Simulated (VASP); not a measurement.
Here is a VASP 6.6.1 calculation.

POSCAR

```
BeSi2
1.0
    4.2836630000      0.0000000000      0.0000000000
   -2.1418320000      3.7097610000      0.0000000000
    0.0000000000      0.0000000000      6.1575300000
Be Si
3 6
Direct
    0.5000000000      0.5000000000      0.1666700000
    0.0000000000      0.5000000000      0.8333300000
    0.5000000000      0.0000000000      0.5000000000
    0.1655900000      0.3311800000      0.5000000000
    0.8344100000      0.1655900000      0.1666700000
    0.6688200000      0.8344100000      0.8333300000
    0.8344100000      0.6688200000      0.5000000000
    0.1655900000      0.8344100000      0.1666700000
    0.3311800000      0.1655900000      0.8333300000
```

The input INCAR.step1:

```
SYSTEM = BeSi2
ALGO = Normal
EDIFF = 1E-5
ENCUT = 520
GGA = PE
GGA_COMPAT = .False.
ISIF = 2
ISMEAR = -1
LASPH = .True.
LREAL = .False.
LWAVE = .True.
NBANDS = 25
NELM = 120
PREC = Accurate
SIGMA = 0.0135
```

The input INCAR.step2:

```
SYSTEM = BeSi2
AEXX = 0.25
ALGO = Normal
EDIFF = 1E-6
ENCUT = 520
GGA = PE
GGA_COMPAT = .False.
ISIF = 2
ISMEAR = -1
ISTART = 1
LASPH = .True.
LCHARG = .True.
LELF = .True.
LHFCALC = .True.
LREAL = .False.
LVHAR = .True.
LWAVE = .False.
NBANDS = 25
NELM = 120
PREC = Accurate
PRECFOCK = Fast
SIGMA = 0.0135
```

Contents of KPOINTS:

```
k-points
0
Gamma
  3 3 2
  0 0 0
```

Potentials or basis: VASP PAW PBE potentials, release 64 (Be, Si).

Command:

```console
$ cat potpaw_PBE.64/Be/POTCAR potpaw_PBE.64/Si/POTCAR > POTCAR
$ cp INCAR.step1 INCAR
$ mpirun -np 1 vasp_std > vasp.out
$ cp INCAR.step2 INCAR
$ mpirun -np 1 vasp_std > vasp.out
```

Question: What does it give for the largest force?

Answer: 0.270 eV/Å.

Question: What does it give for the band gap on the k mesh?

Answer: Zero (bands 15 and 16 overlap by 4.89 eV).

Question: Predict the pressure.

Answer: 18.1 GPa.

Stress tensor (GPa, compression positive):
```
 32.69   0.00   0.00
  0.00  33.75   0.00
  0.00   0.00 -12.09
```

Caveat: the k points lie up to 0.56 Å⁻¹ apart, too coarse for converged energies and pressures of a metal; the PAW data sets were made with another functional, which shifts forces and pressure a little.

Time and hardware: the PBE0 single point behind this (9 atoms in its input) took 4.5 min of wall time on one MPI rank of Intel Xeon 8481C. The host was shared with other jobs, which can slow a run.
